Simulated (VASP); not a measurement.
# GaN (P6_3/mmc) in VASP: vibrations by perturbation theory with PBEsol

Aim: the vibrations by perturbation theory of GaN with PBEsol.

Everything below comes from runs of VASP 6.6.1. Logs are shortened: lines on timing, memory, paths and dates and some standing lists are left out, and cuts for length are marked.

## 1. The cell of the first run

Symmetry: P6_3/mmc, No. 194, hexagonal system. The conventional cell has a = 2.969 Å, b = 2.969 Å, c = 5.041 Å, α = 90.00°, β = 90.00°, γ = 120.00°. Within 2.8 Å of Ga (site symmetry -3m) lie 6 N at 2.13 Å and 2 Ga at 2.52 Å. Within 2.8 Å of N (site symmetry -6m2) lie 6 Ga at 2.13 Å.

## 2. Vibrations by perturbation theory, PBEsol

Input file INCAR:

```
PREC     = Accurate       # precision mode
ENCUT    = 520            # plane-wave cutoff, eV
EDIFF    = 1E-8           # SCF threshold, eV
ISMEAR   = 0              # smearing method
SIGMA    = 0.01           # smearing width, eV
LREAL    = False          # projectors in reciprocal space
LASPH    = True           # aspherical terms in the spheres
NELM     = 100            # most SCF steps
ALGO     = Normal         # electronic algorithm
ISIF     = 2              # what is computed and relaxed
LWAVE    = False          # write WAVECAR
LCHARG   = False          # write CHGCAR
GGA      = PS             # functional
IBRION   = 8              # ionic algorithm
NSW      = 1              # ionic steps
LEPSILON = True           # dielectric tensor by DFPT
```

Input file KPOINTS:

```
Automatic mesh
0
Gamma
  9 9 4
```

Input file POSCAR:

```
GaN
1.0
    2.9687212191      0.0000000000      0.0000000000
   -1.4843606096      2.5709879925      0.0000000000
    0.0000000000      0.0000000000      5.0410901032
Ga N
2 2
Direct
    0.0000000000      0.0000000000      0.0000000000
    0.0000000000      0.0000000000      0.5000000000
    0.3333333333      0.6666666667      0.2500000000
    0.6666666667      0.3333333333      0.7500000000
```

Potentials or basis: VASP PAW PBE potentials, release 64 (Ga_d, N).

Run with:

```
$ cat potpaw_PBE.64/Ga_d/POTCAR potpaw_PBE.64/N/POTCAR > POTCAR
$ mpirun -np 1 vasp_std > vasp.out
```

OUTCAR:

```text
PREC = Accurate
   ENCUT = 520
   EDIFF = 1E-8
   ISMEAR = 0
   LREAL = False
   LASPH = True
   NELM = 100
   ISIF = 2
   GGA = PS
   IBRION = 8
   NSW = 1
   LEPSILON = True

 ion  position               nearest neighbor table
   1  0.000  0.000  0.000-   3 2.13   4 2.13   4 2.13   3 2.13   4 2.13   3 2.13   2 2.52   2 2.52

   2  0.000  0.000  0.500-   3 2.13   4 2.13   4 2.13   3 2.13   4 2.13   3 2.13   1 2.52   1 2.52

   3  0.333  0.667  0.250-   1 2.13   2 2.13   1 2.13   2 2.13   1 2.13   2 2.13
   4  0.667  0.333  0.750-   1 2.13   2 2.13   1 2.13   2 2.13   1 2.13   2 2.13

  LATTYP: Found a hexagonal cell.
 ALAT       =     2.9687212191
 C/A-ratio  =     1.6980678653

  Lattice vectors:

 A1 = (   2.9687212191,   0.0000000000,   0.0000000000)
 A2 = (  -1.4843606096,   2.5709879925,   0.0000000000)
 A3 = (   0.0000000000,   0.0000000000,   5.0410901032)

Analysis of symmetry for initial positions (statically):
=====================================================================
 Subroutine PRICEL returns:
 Original cell was already a primitive cell.

 Routine SETGRP: Setting up the symmetry group for a
 hexagonal supercell.

 Subroutine GETGRP returns: Found 24 space group operations
 (whereof 12 operations were pure point group operations)
 out of a pool of 24 trial point group operations.

The static configuration has the point symmetry D_3d.
 The point group associated with its full space group is D_6h.

Analysis of symmetry for dynamics (positions and initial velocities):
=====================================================================
 Subroutine PRICEL returns:
 Original cell was already a primitive cell.

 Routine SETGRP: Setting up the symmetry group for a
 hexagonal supercell.

 Subroutine GETGRP returns: Found 24 space group operations
 (whereof 12 operations were pure point group operations)
 out of a pool of 24 trial point group operations.

The dynamic configuration has the point symmetry D_3d.
 The point group associated with its full space group is D_6h.

 Subroutine INISYM returns: Found 24 space group operations
 (whereof 12 operations are pure point group operations),
 and found     1 'primitive' translations

----------------------------------------------------------------------------------------

                                     Primitive cell

  volume of cell :      38.4764

  direct lattice vectors                    reciprocal lattice vectors
     2.968721219  0.000000000  0.000000000     0.336845371  0.194477766  0.000000000
    -1.484360610  2.570987993  0.000000000     0.000000000  0.388955531  0.000000000
     0.000000000  0.000000000  5.041090103     0.000000000  0.000000000  0.198369793

  length of vectors
     2.968721219  2.968721219  5.041090103     0.388955531  0.388955531  0.198369793

  position of ions in fractional coordinates (direct lattice)
     0.000000000  0.000000000  0.000000000
     0.000000000  0.000000000  0.500000000
     0.333333333  0.666666667  0.250000000
     0.666666667  0.333333333  0.750000000

  ion indices of the primitive-cell ions
   primitive index   ion index
                 1           1
                 2           2
                 3           3
                 4           4

----------------------------------------------------------------------------------------

 KPOINTS: Automatic mesh

Automatic generation of k-mesh.
 Grid dimensions read from file:
 generate k-points for:    9    9    4

[... 762 lines left out ...]

--------------------------------------- Ionic step        2  -------------------------------------------

------------------------ aborting loop because EDIFF is reached ----------------------------------------

--------------------------------------- Ionic step        3  -------------------------------------------

------------------------ aborting loop because EDIFF is reached ----------------------------------------

 PIEZOELECTRIC TENSOR FIELD DIRECTION 3  (e Angst)
 -----------------------------------------------------------------------------
    -0.00010 -0.00000 -0.00000           (  0.00001 -0.00000 -0.00000)
    -0.00000 -0.00010  0.00000           ( -0.00000  0.00001  0.00000)
     0.00000  0.00000 -0.00049           ( -0.00000  0.00000 -0.00000)

 PIEZOELECTRIC TENSOR FIELD DIRECTION 3  (C/m^2)
 -----------------------------------------------------------------------------
    -0.00004 -0.00000 -0.00000
    -0.00000 -0.00004  0.00000
     0.00000  0.00000 -0.00021

[... ionic steps 4 to 9 ...]

--------------------------------------- Ionic step       10  -------------------------------------------

------------------------ aborting loop because EDIFF is reached ----------------------------------------

[... ionic steps 11 to 11 ...]

--------------------------------------- Ionic step       12  -------------------------------------------

 Free energy of the ion-electron system (eV)
  ---------------------------------------------------
  ---------------------------------------------------
  free energy    TOTEN  =        -0.24707428 eV

  energy without entropy =       -0.24707428

------------------------ aborting loop because EDIFF is reached ----------------------------------------

 INTERNAL STRAIN TENSOR  FOR ION    3  DIRECTION 3   (eV/Angst):
 -----------------------------------------------------------------------------
    -0.00637  0.00000  0.00000
     0.00000 -0.00637  0.00000
     0.00000 -0.00000 -0.00681

 MACROSCOPIC STATIC DIELECTRIC TENSOR (including local field effects in DFT)
 ------------------------------------------------------
           8.846377    -0.000000     0.000000
          -0.000000     8.846377     0.000000
           0.000000     0.000000     9.220232
 ------------------------------------------------------

 PIEZOELECTRIC TENSOR (including local field effects)  for field in x, y, z        (e  Angst)
          XX          YY          ZZ          XY          YZ          ZX
  --------------------------------------------------------------------------------
  x     0.00000     0.00000     0.00000     0.00000     0.00000     0.00000
  y     0.00000     0.00000     0.00000     0.00000     0.00000     0.00000
  z     0.00000     0.00000     0.00000     0.00000     0.00000     0.00000

 PIEZOELECTRIC TENSOR (including local field effects)  for field in x, y, z        (C/m^2)
          XX          YY          ZZ          XY          YZ          ZX
  --------------------------------------------------------------------------------
  x     0.00000     0.00000     0.00000     0.00000     0.00000     0.00000
  y     0.00000     0.00000     0.00000     0.00000     0.00000     0.00000
  z     0.00000     0.00000     0.00000     0.00000     0.00000     0.00000

 BORN EFFECTIVE CHARGES (including local field effects) (in |e|, cummulative output)
 ---------------------------------------------------------------------------------
 ion    1
    1     3.44755    -0.00000     0.00000
    2    -0.00000     3.44755    -0.00000
    3     0.00000    -0.00000     3.66858
 ion    2
    1     3.44755    -0.00000    -0.00000
    2    -0.00000     3.44755     0.00000
    3     0.00000     0.00000     3.66858
 ion    3
    1    -3.44755     0.00000     0.00000
    2     0.00000    -3.44755     0.00000
    3     0.00000     0.00000    -3.66858
 ion    4
    1    -3.44755     0.00000     0.00000
    2     0.00000    -3.44755     0.00000
    3    -0.00000     0.00000    -3.66858

 INTERNAL STRAIN TENSOR FOR ION    4 for displacements in x,y,z  (eV/Angst):
          X           Y           Z          XY          YZ          ZX
  --------------------------------------------------------------------------------
  x    -0.00000     0.00000     0.00000     3.07440     0.00000     0.00000
  y     3.07440    -3.07440     0.00000     0.00000     0.00000     0.00000
  z    -0.00000    -0.00000     0.00000     0.00000    -0.00000    -0.00000

 SECOND DERIVATIVES (NOT SYMMETRIZED)
 ------------------------------------
               1X          1Y          1Z          2X          2Y          2Z          3X          3Y          3Z          4X          4Y          4Z
  1X    -1.981431    0.000000    0.000000   -2.094795    0.000000    0.000000    2.038113   -0.000000    0.000000    2.038113   -0.000000    0.000000
  1Y     0.000000   -1.981431    0.000000    0.000000   -2.094795    0.000000   -0.000000    2.038113    0.000000   -0.000000    2.038113    0.000000
  1Z     0.000000    0.000000  -23.752274    0.000000    0.000000   21.981612    0.000000    0.000000    0.885331    0.000000   -0.000000    0.885331
  2X    -2.094795    0.000000    0.000000   -1.981431    0.000000    0.000000    2.038113   -0.000000    0.000000    2.038113   -0.000000    0.000000
  2Y     0.000000   -2.094795    0.000000    0.000000   -1.981431    0.000000   -0.000000    2.038113    0.000000   -0.000000    2.038113    0.000000
  2Z     0.000000    0.000000   21.981612    0.000000    0.000000  -23.752274    0.000000    0.000000    0.885331    0.000000    0.000000    0.885331
  3X     2.022975   -0.000000    0.000000    2.022975   -0.000000    0.000000   -6.235063    0.000000    0.000000    2.189113   -0.000000    0.000000
  3Y    -0.000000    2.022975   -0.000000   -0.000000    2.022975    0.000000    0.000000   -6.235063    0.000000   -0.000000    2.189113    0.000000
  3Z    -0.000000    0.000000    0.859358    0.000000    0.000000    0.859358    0.000000    0.000000  -10.128646   -0.000000    0.000000    8.409929
  4X     2.022975   -0.000000    0.000000    2.022975   -0.000000    0.000000    2.189113   -0.000000    0.000000   -6.235063    0.000000    0.000000
  4Y    -0.000000    2.022975   -0.000000   -0.000000    2.022975    0.000000   -0.000000    2.189113    0.000000    0.000000   -6.235063    0.000000
  4Z    -0.000000    0.000000    0.859358    0.000000    0.000000    0.859358   -0.000000    0.000000    8.409929    0.000000    0.000000  -10.128646

 Eigenvectors and eigenvalues of the dynamical matrix
 ----------------------------------------------------

   1 f  =   17.989097 THz   113.028832 2PiTHz  600.051699 cm-1    74.396895 meV
             X         Y         Z           dx          dy          dz
      0.000000  0.000000  0.000000     0.000000   -0.000000    0.000000
      0.000000  0.000000  2.520545     0.000000   -0.000000    0.000000
     -0.000000  1.713992  1.260273     0.000000   -0.000000   -0.707107
      1.484361  0.856996  3.780818    -0.000000    0.000000    0.707107
[... 71 lines left out ...]
  12 f/i=    0.630377 THz     3.960778 2PiTHz   21.027127 cm-1     2.607030 meV
             X         Y         Z           dx          dy          dz
      0.000000  0.000000  0.000000     0.471817   -0.526677   -0.000000
      0.000000  0.000000  2.520545    -0.471817    0.526677    0.000000
     -0.000000  1.713992  1.260273    -0.000000    0.000000   -0.000000
      1.484361  0.856996  3.780818    -0.000000    0.000000   -0.000000

--------------------------------------------------------------------------------------------------------

 MACROSCOPIC STATIC DIELECTRIC TENSOR IONIC CONTRIBUTION
 ------------------------------------------------------
          27.528172    -0.000000     0.000000
          -0.000000    27.528172     0.000000
           0.000000     0.000000    72.549214
 ------------------------------------------------------

 ELASTIC MODULI CONTR FROM IONIC RELAXATION (kBar)
 Direction    XX          YY          ZZ          XY          YZ          ZX
 --------------------------------------------------------------------------------
 XX         -93.4415     93.4415     -0.0000      0.0000     -0.0000     -0.0000
 YY          93.4415    -93.4415      0.0000      0.0000      0.0000      0.0000
 ZZ          -0.0000      0.0000     -0.0000     -0.0000      0.0000      0.0000
 XY           0.0000      0.0000     -0.0000    -93.4415      0.0000      0.0000
 YZ          -0.0000      0.0000      0.0000      0.0000     -0.0000     -0.0000
 ZX          -0.0000      0.0000      0.0000      0.0000     -0.0000     -0.0000
 --------------------------------------------------------------------------------

 PIEZOELECTRIC TENSOR IONIC CONTR  for field in x, y, z        (C/m^2)
          XX          YY          ZZ          XY          YZ          ZX
  --------------------------------------------------------------------------------
  x    -0.00000     0.00000     0.00000     0.00000    -0.00000    -0.00000
  y     0.00000    -0.00000     0.00000    -0.00000    -0.00000    -0.00000
  z    -0.00000     0.00000     0.00000    -0.00000    -0.00000    -0.00000
```

It took 15 min on 1 thread of Intel Xeon Platinum 8488C (Sapphire Rapids), shared host; peak memory 0.35 GiB.

Results:

| Quantity | Value |
| --- | --- |
| Electronic dielectric tensor (diagonal) | 8.85, 8.85, 9.22 |
| Born charges (mean of the diagonal) | Ga +3.52; N -3.52 e |
| Highest phonon frequency at Γ, LO-TO splitting left out | 600 cm⁻¹ |
| Most unstable mode | 21i cm⁻¹ |

Phonon frequencies in cm⁻¹ (negative: imaginary):
| q point | frequencies |
| --- | --- |
| (0.000, 0.000, 0.000) | -21 -21 -1 0 0 201 307 307 404 404 422 600 |

Electronic dielectric tensor:
```
8.85 0.00 0.00
0.00 8.85 0.00
0.00 0.00 9.22
```

Born effective charge tensors (e):
atom 1, Ga
```
3.45 0.00 0.00
0.00 3.45 0.00
0.00 0.00 3.67
```
atom 2, Ga
```
3.45 0.00 0.00
0.00 3.45 0.00
0.00 0.00 3.67
```
atom 3, N
```
-3.45  0.00  0.00
 0.00 -3.45  0.00
 0.00  0.00 -3.67
```
atom 4, N
```
-3.45  0.00  0.00
 0.00 -3.45  0.00
 0.00  0.00 -3.67
```

Caveat: some modes are imaginary.
